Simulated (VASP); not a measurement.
A run of VASP 6.6.1 is set up as follows.

Contents of INCAR:

```
ALGO = Normal
EDIFF = 1E-7
ENCUT = 520
GGA = PE
ISIF = 2
ISMEAR = 0
LASPH = T
LCHARG = T
LELF = T
LREAL = F
LVHAR = T
LWAVE = F
NBANDS = 27
NELM = 60
PREC = Accurate
SIGMA = 0.15
```

File KPOINTS:

```
k-points
0
Gamma
  10 10 6
```

File POSCAR:

```
Si2Ni
1.0
    0.0000000000     -2.7234129139     -2.7234129139
    0.0000000000      2.7234129139     -2.7234129139
    5.4468258278      0.0000000000      0.0000000000
Si Ni
4 2
Direct
   -0.0015175157      0.5331497485      0.7697198806
    0.4343772399     -0.0127191174      0.2327329846
    0.0136961975      0.4519829950      0.2271396690
    0.5695219239     -0.0317213561      0.7608278761
   -0.0097774072      0.0125850940      0.0012755899
    0.4936995616      0.5467226360      0.5083039998
```

Potentials or basis: VASP PAW PBE potentials, release 64 (Si, Ni).

Command:

```bash
$ cat potpaw_PBE.64/Si/POTCAR potpaw_PBE.64/Ni/POTCAR > POTCAR
$ mpirun -np 1 vasp_std > vasp.out
```

Task: Predict the pressure.

Result: 10.3 GPa.

Task: What does it give for the band gap on the k mesh?

Result: Zero (bands 18 and 19 overlap by 1.69 eV).

Task: Predict the largest force.

Result: 3.813 eV/Å.

Stress tensor (GPa, compression positive):
```
  9.85  -1.45 -12.65
 -1.45  13.09  -1.52
-12.65  -1.52   7.95
```

Caveat: the cell differs from its parent crystal (atoms moved at random); the stress differs along the axes, from 8 to 13 GPa; forces of over 1 eV/Å act on the atoms, so gaps and moduli don't describe the material at rest. Spin polarisation is off, so any magnetic state and its effect on volume and gap are missing.

Time and hardware: the PBE single point behind this (6 atoms in its input) needed 5.6 min of wall time on one MPI rank of Intel Xeon 6975P-C (Granite Rapids). The host was shared with other jobs, which can slow a run.
